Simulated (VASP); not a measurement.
Here is a VASP 6.6.1 calculation.

File INCAR:

```
SYSTEM = NaHF2
PREC = Accurate
ENCUT = 520
EDIFF = 1E-6
ISMEAR = 0
SIGMA = 0.05
LREAL = .FALSE.
LASPH = .TRUE.
NELM = 60
ALGO = Normal
ISIF = 2
LWAVE = .FALSE.
LCHARG = .FALSE.
GGA = PS
IVDW = 12
NBANDS = 19
```

KPOINTS

```
Automatic mesh
0
G
  9 9 9
  0 0 0
```

The input POSCAR:

```
NaHF2
1.0
    1.6339000000      0.9433326048      5.5561000000
   -1.6339000000      0.9433326048      5.5561000000
    0.0000000000     -1.8866652097      5.5561000000
Na H F
1 1 2
Direct
    0.0000000000      0.0000000000      0.0000000000
    0.5000000000      0.5000000000      0.5000000000
    0.4168825606      0.4168825606      0.4168825606
    0.5831174394      0.5831174394      0.5831174394
```

Potentials or basis: VASP PAW PBE potentials, release 64 (Na_pv, H, F).

Command:

```console
$ cat potpaw_PBE.64/Na_pv/POTCAR potpaw_PBE.64/H/POTCAR potpaw_PBE.64/F/POTCAR > POTCAR
$ mpirun -np 1 vasp_std > vasp.out
```

Question: Estimate the largest force.

Answer: 2.510 eV/Å.

Question: What does it give for the pressure?

Answer: -10.7 GPa.

Question: What does it give for the dispersion energy per atom?

Answer: -0.065 eV.

Stress tensor (GPa, compression positive):
```
  0.27   0.00   0.00
  0.00   0.27   0.00
  0.00   0.00 -32.51
```

Caveat: the stress differs along the axes, from -33 to 0 GPa; the PAW data sets were made with another functional, which shifts forces and pressure a little.

The PBEsol+D3(BJ) single point behind this (4 atoms in its input) took 4.7 min (wall time) on one MPI rank of virtual AMD Turin. The host was shared, so the time is rough.
